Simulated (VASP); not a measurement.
# Sb3Pb (P6_3/mmc) in VASP: further runs

Sb3Pb is run at these levels: PBE; tasks: single point, relaxation of cell and atoms.

All numbers are computed with VASP 6.6.1; they aren't measurements. Logs are shortened: lines on timing, memory, paths and dates and some standing lists are left out, and cuts for length are marked.

## Step 1: The cell of the first run

Symmetry: P6_3/mmc, No. 194, hexagonal system. Conventional cell: a = 6.771 Å, b = 6.771 Å, c = 5.842 Å, α = 90.00°, β = 90.00°, γ = 120.00°. Within 4.3 Å of Sb (site symmetry mm2) lie 8 Sb at 3.28 to 3.49 Å and 4 Pb at 3.39 to 3.55 Å. Pb (site symmetry -6m2) has 12 Sb at 3.39 to 3.55 Å within 4.5 Å.

## Step 2: Single point, PBE

Contents of INCAR:

```
SYSTEM = Sb3Pb
ALGO = Normal ; EDIFF = 1E-6
ENCUT = 500 ; GGA = PE
GGA_COMPAT = .False. ; ISIF = 2
ISMEAR = 0 ; LASPH = .True.
LCHARG = .True. ; LELF = .True.
LREAL = .False. ; LVHAR = .True.
LWAVE = .False. ; NBANDS = 39
NELM = 120 ; PREC = Accurate
SIGMA = 0.1
```

Contents of KPOINTS:

```
k-points
0
Gamma
  3 3 4
  0 0 0
```

Contents of POSCAR:

```
Sb3Pb
1.0
    6.7711335426      0.0000000000      0.0000000000
   -3.3855667713      5.8639736603      0.0000000000
    0.0000000000      0.0000000000      5.8422900000
Sb Pb
6 2
Direct
    0.3226960000      0.1613480000      0.7500000000
    0.8386520000      0.1613480000      0.7500000000
    0.8386520000      0.6773040000      0.7500000000
    0.6773040000      0.8386520000      0.2500000000
    0.1613480000      0.8386520000      0.2500000000
    0.1613480000      0.3226960000      0.2500000000
    0.6666666700      0.3333333300      0.2500000000
    0.3333333300      0.6666666700      0.7500000000
```

Potentials or basis: VASP PAW PBE potentials, release 64 (Sb, Pb_d).

Run with:

```sh
> cat potpaw_PBE.64/Sb/POTCAR potpaw_PBE.64/Pb_d/POTCAR > POTCAR
> mpirun -np 1 vasp_std > vasp.out
```

OUTCAR:

```text
SYSTEM = Sb3Pb
   EDIFF = 1E-6
   ENCUT = 500
   GGA = PE
   ISIF = 2
   ISMEAR = 0
   LASPH = .True.
   LREAL = .False.
   NELM = 120
   PREC = Accurate

 ion  position               nearest neighbor table
   1  0.323  0.161  0.750-   3 3.28   2 3.28   8 3.39   8 3.39   5 3.48   5 3.48   6 3.48   6 3.48
                             3 3.49   2 3.49   7 3.55   7 3.55
   2  0.839  0.161  0.750-   3 3.28   1 3.28   8 3.39   8 3.39   4 3.48   4 3.48   6 3.48   6 3.48
                             3 3.49   1 3.49   7 3.55   7 3.55
   3  0.839  0.677  0.750-   1 3.28   2 3.28   8 3.39   8 3.39   5 3.48   5 3.48   4 3.48   4 3.48
                             2 3.49   1 3.49   7 3.55   7 3.55
   4  0.677  0.839  0.250-   6 3.28   5 3.28   7 3.39   7 3.39   2 3.48   2 3.48   3 3.48   3 3.48
                             6 3.49   5 3.49   8 3.55   8 3.55
   5  0.161  0.839  0.250-   6 3.28   4 3.28   7 3.39   7 3.39   1 3.48   1 3.48   3 3.48   3 3.48
                             6 3.49   4 3.49   8 3.55   8 3.55
   6  0.161  0.323  0.250-   4 3.28   5 3.28   7 3.39   7 3.39   2 3.48   2 3.48   1 3.48   1 3.48
                             5 3.49   4 3.49   8 3.55   8 3.55
   7  0.667  0.333  0.250-   4 3.39   6 3.39   5 3.39   5 3.39   4 3.39   6 3.39   2 3.55   2 3.55
                             3 3.55   3 3.55   1 3.55   1 3.55
   8  0.333  0.667  0.750-   1 3.39   3 3.39   2 3.39   2 3.39   1 3.39   3 3.39   5 3.55   5 3.55
                             6 3.55   6 3.55   4 3.55   4 3.55

  LATTYP: Found a hexagonal cell.
 ALAT       =     6.7711335426
 C/A-ratio  =     0.8628230359

  Lattice vectors:

 A1 = (   6.7711335426,   0.0000000000,   0.0000000000)
 A2 = (  -3.3855667713,   5.8639736603,   0.0000000000)
 A3 = (   0.0000000000,   0.0000000000,   5.8422900000)

Analysis of symmetry for initial positions (statically):
=====================================================================
 Subroutine PRICEL returns:
 Original cell was already a primitive cell.

 Routine SETGRP: Setting up the symmetry group for a
 hexagonal supercell.

 Subroutine GETGRP returns: Found 24 space group operations
 (whereof 12 operations were pure point group operations)
 out of a pool of 24 trial point group operations.

The static configuration has the point symmetry D_3d.
 The point group associated with its full space group is D_6h.

Analysis of symmetry for dynamics (positions and initial velocities):
=====================================================================
 Subroutine PRICEL returns:
 Original cell was already a primitive cell.

 Routine SETGRP: Setting up the symmetry group for a
 hexagonal supercell.

 Subroutine GETGRP returns: Found 24 space group operations
[... 110 lines left out ...]
   PSTRESS=    0.0 pullay stress
   NELECT =      58.0000    total number of electrons
   NUPDOWN=      -1.0000    fix difference up-down
   EMIN   =  10.00;   EMAX   =-10.00  energy-range for DOS
   EFERMI =   0.00;   METHOD = LEGACY
   ISMEAR =     0;   SIGMA  =   0.10  broadening in eV -4-tet -1-fermi 0-gaus
   EFERMI_NEDOS =   21; number of points for ismear=-14 and -15
   IALGO  =     38    algorithm
   IMIX   =      4    mixing-type and parameters
     AMIX     =   0.40;   BMIX     =  1.00
     AMIX_MAG =   1.60;   BMIX_MAG =  1.00
  volume/ion in A,a.u.               =      29.00       195.68
  Fermi-wavevector in a.u.,A,eV,Ry     =   1.031348  1.948966 14.472234  1.063679
  Thomas-Fermi vector in A             =   2.165492
   LORBIT       =      0    0 simple, 1 ext, 2 COOP (PROOUT), +10 PAW based schemes
   GGA     = PE    functional components
   LHFCALC =     F    Hartree Fock is set to
   AEXX    =    0.0000 exact exchange contribution
   IVDW    =     0    specifies the selected vdW correction
   LEPSILON=     F    determine dielectric tensor
   LRPA    =     F    only Hartree local field effects (RPA)
 non-spin polarized calculation
 Gauss-broadening in eV      SIGMA  =   0.10
  energy-cutoff  :      500.00
  volume of cell :      231.97
 maximum number of plane-waves:      5937
 NGX is ok and might be reduce to    50

 number of electron      58.0000002 magnetization

 Free energy of the ion-electron system (eV)
  ---------------------------------------------------
  ext. energy  EPLUGINS =         0.00000000
  ---------------------------------------------------
  free energy    TOTEN  =       -30.40123307 eV

  energy without entropy =      -30.37232204  energy(sigma->0) =      -30.38677755

 E-fermi :   7.4684     XC(G=0): -10.0194

 val. band max:        7.3746396429   @ k =   0.3333   0.0000   0.5000
 cond. band min:       7.4708127075   @ k =   0.3333   0.3333   0.2500
 fundamental gap:      0.0961730646
 Fermi energy:         7.4683901853

 k-point     1 :       0.0000    0.0000    0.0000
  band No.  band energies     occupation
      1      -9.4378      2.00000
      2      -9.4202      2.00000
      3      -9.4130      2.00000
      4      -9.4130      2.00000
      5      -9.4102      2.00000
      6      -9.4102      2.00000
[... 367 lines left out ...]
     38       9.4918      0.00000
     39       9.8004      0.00000

------------------------ aborting loop because EDIFF is reached ----------------------------------------

  FORCE on cell =-STRESS in cart. coord.  units (eV):
  Direction    XX          YY          ZZ          XY          YZ          ZX
  --------------------------------------------------------------------------------------
  -------------------------------------------------------------------------------------
  Total        1.4034006      1.4034006     -3.5254293      0.0000000     -0.0000000      0.0000000
  in kB        9.6929448      9.6929448    -24.3492779      0.0000000     -0.0000000      0.0000000
  external PRESSURE =      -1.6544628 kB  Pullay stress =       0.0000000 kB

 VOLUME and BASIS-vectors are now :
 -----------------------------------------------------------------------------
  energy-cutoff  :      500.00
  volume of cell :      231.97
      direct lattice vectors                 reciprocal lattice vectors
     6.771133543  0.000000000  0.000000000     0.147685760  0.085266413  0.000000000
    -3.385566771  5.863973660  0.000000000     0.000000000  0.170532826  0.000000000
     0.000000000  0.000000000  5.842290000     0.000000000  0.000000000  0.171165759

 POSITION                                       TOTAL-FORCE (eV/Angst)
 -----------------------------------------------------------------------------------
      1.63876      0.94614      4.38172        -0.276777     -0.159797      0.000000
      5.13237      0.94614      4.38172         0.276777     -0.159797     -0.000000
      3.38557      3.97169      4.38172        -0.000000      0.319594      0.000000
      1.74680      4.91783      1.46057         0.276777      0.159797     -0.000000
     -1.74680      4.91783      1.46057        -0.276777      0.159797      0.000000
     -0.00000      1.89228      1.46057        -0.000000     -0.319594      0.000000
      3.38557      1.95466      1.46057        -0.000000     -0.000000      0.000000
     -0.00000      3.90932      4.38172        -0.000000     -0.000000      0.000000
 -----------------------------------------------------------------------------------
    total drift:                               -0.000015      0.000009      0.000000

  FREE ENERGIE OF THE ION-ELECTRON SYSTEM (eV)
  ---------------------------------------------------
  free  energy   TOTEN  =       -30.4012330659 eV

  energy  without entropy=      -30.3723220354  energy(sigma->0) =      -30.38677755
```

OSZICAR:

```text
N       E                     dE             d eps       ncg     rms          rms(c)
DAV:   1     0.500923039754E+03    0.50092E+03   -0.22224E+04   702   0.130E+03
DAV:   2     0.198146480111E+02   -0.48111E+03   -0.46813E+03   765   0.339E+02
DAV:   3    -0.284083355237E+02   -0.48223E+02   -0.46753E+02   900   0.123E+02
DAV:   4    -0.303647084713E+02   -0.19564E+01   -0.19371E+01   808   0.283E+01
DAV:   5    -0.304663111702E+02   -0.10160E+00   -0.10144E+00  1055   0.666E+00    0.386E+00
DAV:   6    -0.304147623957E+02    0.51549E-01   -0.79647E-02   859   0.207E+00    0.220E+00
DAV:   7    -0.304017217396E+02    0.13041E-01   -0.76247E-02   886   0.170E+00    0.226E-01
DAV:   8    -0.304011307040E+02    0.59104E-03   -0.87391E-03   820   0.801E-01    0.667E-02
DAV:   9    -0.304012259168E+02   -0.95213E-04   -0.86264E-04   808   0.139E-01    0.458E-02
DAV:  10    -0.304012316323E+02   -0.57155E-05   -0.63574E-05   948   0.496E-02    0.140E-02
DAV:  11    -0.304012334691E+02   -0.18368E-05   -0.11054E-05   840   0.270E-02    0.330E-03
DAV:  12    -0.304012330659E+02    0.40327E-06   -0.12867E-06   465   0.109E-02
   1 F= -.30401233E+02 E0= -.30386778E+02  d E =-.289110E-01
```

Wall time 87 s (1 thread of Oxide Virtual Turin-like, shared host); peak memory 0.32 GiB.

What came out:

| Quantity | Value |
| --- | --- |
| Free energy | -30.4012 eV |
| Pressure | -0.2 GPa |
| Largest force | 0.320 eV/Å |
| Band gap on the k mesh | zero (bands 29 and 30 overlap by 1.63 eV) |

Forces on the atoms (eV/Å):
```
Sb  -0.277 -0.160  0.000
Sb   0.277 -0.160  0.000
Sb   0.000  0.320  0.000
Sb   0.277  0.160  0.000
Sb  -0.277  0.160  0.000
Sb   0.000 -0.320  0.000
Pb   0.000  0.000  0.000
Pb   0.000  0.000  0.000
```

Stress tensor (GPa, compression positive):
```
 0.97  0.00  0.00
 0.00  0.97  0.00
 0.00  0.00 -2.43
```

Caveat: spin-orbit coupling is left out, which moves the levels of the heavy elements.

## Step 3: Single point, PBE

This run uses another cell than the first one, of 28.89 Å³/atom.

Contents of INCAR:

```
PREC = Accurate
ENCUT = 500
EDIFF = 1E-6
ISMEAR = 0
SIGMA = 0.1
LREAL = F
LASPH = T
NELM = 120
ALGO = Normal
ISIF = 2
LWAVE = F
LCHARG = T
GGA = PE
LELF = T
LVHAR = T
NBANDS = 39
GGA_COMPAT = F
```

Contents of KPOINTS:

```
regular mesh
0
Gamma
  6 6 6
```

Contents of POSCAR:

```
Sb3Pb
1.0
    6.7700831594      0.0000000000      0.0000000000
   -3.3850415797      5.8630640018      0.0000000000
    0.0000000000      0.0000000000      5.8223962469
Sb Pb
6 2
Direct
    0.3229033515      0.1614516757      0.7500000000
    0.8385483243      0.1614516757      0.7500000000
    0.8385483243      0.6770966485      0.7500000000
    0.6770966485      0.8385483243      0.2500000000
    0.1614516757      0.8385483243      0.2500000000
    0.1614516757      0.3229033515      0.2500000000
    0.6666666667      0.3333333333      0.2500000000
    0.3333333333      0.6666666667      0.7500000000
```

Potentials or basis: VASP PAW PBE potentials, release 64 (Sb, Pb_d).

Run with:

```sh
> cat potpaw_PBE.64/Sb/POTCAR potpaw_PBE.64/Pb_d/POTCAR > POTCAR
> mpirun -np 1 vasp_std > vasp.out
```

OUTCAR:

```text
PREC = Accurate
   ENCUT = 500
   EDIFF = 1E-6
   ISMEAR = 0
   LREAL = F
   LASPH = T
   NELM = 120
   ISIF = 2
   GGA = PE

 ion  position               nearest neighbor table
   1  0.323  0.161  0.750-   2 3.28   3 3.28   8 3.39   8 3.39   5 3.47   5 3.47   6 3.47   6 3.47
                             2 3.49   3 3.49   7 3.54   7 3.54
   2  0.839  0.161  0.750-   1 3.28   3 3.28   8 3.39   8 3.39   6 3.47   6 3.47   4 3.47   4 3.47
                             1 3.49   3 3.49   7 3.54   7 3.54
   3  0.839  0.677  0.750-   1 3.28   2 3.28   8 3.39   8 3.39   5 3.47   5 3.47   4 3.47   4 3.47
                             2 3.49   1 3.49   7 3.54   7 3.54
   4  0.677  0.839  0.250-   5 3.28   6 3.28   7 3.39   7 3.39   2 3.47   2 3.47   3 3.47   3 3.47
                             5 3.49   6 3.49   8 3.54   8 3.54
[... 1233 lines left out ...]
  external PRESSURE =      -0.9979355 kB  Pullay stress =       0.0000000 kB

 VOLUME and BASIS-vectors are now :
 -----------------------------------------------------------------------------
  energy-cutoff  :      500.00
  volume of cell :      231.11
      direct lattice vectors                 reciprocal lattice vectors
     6.770083159  0.000000000  0.000000000     0.147708673  0.085279642  0.000000000
    -3.385041580  5.863064002  0.000000000     0.000000000  0.170559284  0.000000000
     0.000000000  0.000000000  5.822396247     0.000000000  0.000000000  0.171750592

 POSITION                                       TOTAL-FORCE (eV/Angst)
 -----------------------------------------------------------------------------------
      1.63956      0.94660      4.36680         0.002588      0.001494      0.000000
      5.13052      0.94660      4.36680        -0.002588      0.001494     -0.000000
      3.38504      3.96986      4.36680         0.000000     -0.002989     -0.000000
      1.74548      4.91646      1.45560        -0.002588     -0.001494     -0.000000
     -1.74548      4.91646      1.45560         0.002588     -0.001494      0.000000
     -0.00000      1.89320      1.45560        -0.000000      0.002989      0.000000
      3.38504      1.95435      1.45560        -0.000000     -0.000000      0.000000
     -0.00000      3.90871      4.36680        -0.000000     -0.000000      0.000000
 -----------------------------------------------------------------------------------
    total drift:                               -0.000000      0.000000     -0.000000

  FREE ENERGIE OF THE ION-ELECTRON SYSTEM (eV)
  ---------------------------------------------------
  free  energy   TOTEN  =       -30.5389262008 eV

  energy  without entropy=      -30.5145318852  energy(sigma->0) =      -30.52672904
```

OSZICAR:

```text
N       E                     dE             d eps       ncg     rms          rms(c)
DAV:   1     0.501204262364E+03    0.50120E+03   -0.22255E+04  2192   0.130E+03
DAV:   2     0.214696854157E+02   -0.47973E+03   -0.46610E+03  2380   0.340E+02
DAV:   3    -0.284241235612E+02   -0.49894E+02   -0.48253E+02  2794   0.125E+02
DAV:   4    -0.304962656213E+02   -0.20721E+01   -0.20499E+01  2596   0.286E+01
DAV:   5    -0.305914596203E+02   -0.95194E-01   -0.95129E-01  2993   0.676E+00    0.387E+00
DAV:   6    -0.305493140099E+02    0.42146E-01   -0.72597E-02  2956   0.205E+00    0.220E+00
DAV:   7    -0.305394782098E+02    0.98358E-02   -0.65006E-02  2523   0.160E+00    0.218E-01
DAV:   8    -0.305388232345E+02    0.65498E-03   -0.64021E-03  2782   0.729E-01    0.595E-02
DAV:   9    -0.305389197311E+02   -0.96497E-04   -0.68474E-04  2677   0.128E-01    0.425E-02
DAV:  10    -0.305389251181E+02   -0.53870E-05   -0.47001E-05  3070   0.354E-02    0.117E-02
DAV:  11    -0.305389271618E+02   -0.20437E-05   -0.14445E-05  2536   0.332E-02    0.207E-03
DAV:  12    -0.305389262008E+02    0.96104E-06   -0.11128E-06  1590   0.109E-02
   1 F= -.30538926E+02 E0= -.30526729E+02  d E =-.243943E-01
```

Run time: 2.9 min. Hardware: 1 thread of Oxide Virtual Turin-like, shared host; peak memory 0.4 GiB.

Results:

| Item | Value |
| --- | --- |
| Free energy | -30.5389 eV |
| Pressure | -0.1 GPa |
| Band gap on the k mesh | zero (bands 29 and 30 overlap by 2.12 eV) |

Forces in eV/Å, atoms in the order of the input:
```
Sb   0.003  0.001  0.000
Sb  -0.003  0.001  0.000
Sb   0.000 -0.003  0.000
Sb  -0.003 -0.001  0.000
Sb   0.003 -0.001  0.000
Sb   0.000  0.003  0.000
Pb   0.000  0.000  0.000
Pb   0.000  0.000  0.000
```

Caveat: spin-orbit coupling is left out, which moves the levels of the heavy elements.

## Step 4: Relaxation of cell and atoms, PBE

Contents of INCAR:

```
SYSTEM = Sb3Pb
PREC = Accurate
ENCUT = 500
EDIFF = 1E-7
ISMEAR = 0
SIGMA = 0.1
LREAL = .False.
LASPH = .True.
NELM = 120
ALGO = Normal
ISIF = 3
LWAVE = .False.
LCHARG = .False.
GGA = PE
IBRION = 2
NSW = 100
EDIFFG = -0.01
GGA_COMPAT = .False.
NELMIN = 4
```

Contents of KPOINTS:

```
Automatic mesh
0
Gamma
  6 6 6
  0 0 0
```

Contents of POSCAR:

```
Sb3Pb
1.0
    6.7711335426      0.0000000000      0.0000000000
   -3.3855667713      5.8639736603      0.0000000000
    0.0000000000      0.0000000000      5.8422900000
Sb Pb
6 2
Direct
    0.3226960000      0.1613480000      0.7500000000
    0.8386520000      0.1613480000      0.7500000000
    0.8386520000      0.6773040000      0.7500000000
    0.6773040000      0.8386520000      0.2500000000
    0.1613480000      0.8386520000      0.2500000000
    0.1613480000      0.3226960000      0.2500000000
    0.6666666700      0.3333333300      0.2500000000
    0.3333333300      0.6666666700      0.7500000000
```

Run with:

```sh
> cat potpaw_PBE.64/Sb/POTCAR potpaw_PBE.64/Pb_d/POTCAR > POTCAR
> mpirun -np 1 vasp_std > vasp.out
```

Run time: 8.7 min. Hardware: 1 thread of Oxide Virtual Turin-like, shared host; peak memory 0.43 GiB.

It converged, with:

```yaml
Free_energy: -30.5391 eV
Relaxed_volume: 28.83 Å³/atom
Relaxed_cell: a = 6.764 Å, b = 6.764 Å, c = 5.820 Å, α = 90.00°, β = 90.00°, γ = 120.00°
Space_group_after_relaxing_to_0.1_Å: P6_3/mmc (No. 194)
Energy_gained_by_relaxing: 0.2 meV/atom
Ionic_steps: 4
Pressure_after_relaxing: 0.0 GPa
Largest_force_after_relaxing: 0.006 eV/Å
Band_gap_on_the_k_mesh: zero (bands 29 and 30 overlap by 2.12 eV)
```

Forces on the atoms (eV/Å):
```
Sb   0.005  0.003  0.000
Sb  -0.005  0.003  0.000
Sb   0.000 -0.006  0.000
Sb  -0.005 -0.003  0.000
Sb   0.005 -0.003  0.000
Sb   0.000  0.006  0.000
Pb   0.000  0.000  0.000
Pb   0.000  0.000  0.000
```

The path:
```csv
step,energy change (eV),largest force (eV/Å),pressure (GPa),volume (Å³)
1,0.0000,0.0030,-0.27,231.97
2,-0.0012,0.0083,0.09,230.34
3,-0.0013,0.0074,0.03,230.61
4,-0.0014,0.0061,0.01,230.64
```

Final structure:
```
CELL_PARAMETERS angstrom
6.76435 0.00000 0.00000
-3.38218 5.85810 0.00000
0.00000 0.00000 5.82046
ATOMIC_POSITIONS crystal
Sb 0.32278 0.16139 0.75000
Sb 0.83861 0.16139 0.75000
Sb 0.83861 0.67722 0.75000
Sb 0.67722 0.83861 0.25000
Sb 0.16139 0.83861 0.25000
Sb 0.16139 0.32278 0.25000
Pb 0.66667 0.33333 0.25000
Pb 0.33333 0.66667 0.75000
```

Levels at points of the mesh, in eV from the Fermi level:
| k point | band 26 | band 27 | band 28 | band 29 | band 30 | band 31 | band 32 | band 33 |
| --- | --- | --- | --- | --- | --- | --- | --- | --- |
| (0.00, 0.00, 0.00) | -2.05 | -2.05 | -0.83 | 0.31 | 0.31 | 0.60 | 0.69 | 1.39 |
| (0.50, 0.00, 0.00) | -1.65 | -1.34 | -1.14 | -0.62 | -0.28 | 0.48 | 0.89 | 1.26 |
| (0.00, 0.00, 0.50) | -1.10 | 1.37 | 1.37 | 1.37 | 1.37 | 1.71 | 1.71 | 2.40 |
| (0.50, 0.00, 0.50) | -1.29 | -0.93 | -0.93 | -0.74 | -0.74 | 0.56 | 0.56 | 1.00 |

Caveat: spin-orbit coupling is left out, which moves the levels of the heavy elements.

## Step 5: The runs side by side

| task | cell | k mesh | gap on the mesh (eV) | pressure (GPa) | largest force (eV/Å) |
| --- | --- | --- | --- | --- | --- |
| single point | a = 6.771, b = 6.771, c = 5.842 Å, angles 90.0, 90.0, 120.0°, 8 atoms, atomic positions A | 3 × 3 × 4 | none | -0.2 | 0.32 |
| single point | a = 6.770, b = 6.770, c = 5.822 Å, angles 90.0, 90.0, 120.0°, 8 atoms, atomic positions B | 6 × 6 × 6 | none | -0.1 | - |
| relaxation of cell and atoms | relaxed from a = 6.771, b = 6.771, c = 5.842 Å, angles 90.0, 90.0, 120.0°, 8 atoms, atomic positions A | 6 × 6 × 6 | none | 0.0 | 0.01 |

Alike in all rows: level PBE; potentials or basis VASP PAW PBE potentials, release 64 (Sb, Pb_d); no spin polarisation; cutoff (eV) 500; smearing gaussian 0.1 eV.

Caveats: spin-orbit coupling is left out, which moves the levels of the heavy elements.

Absolute energies hang on the potentials; compare differences alone.

The gap in the log of VASP goes by the Fermi energy; the results here count the filled bands.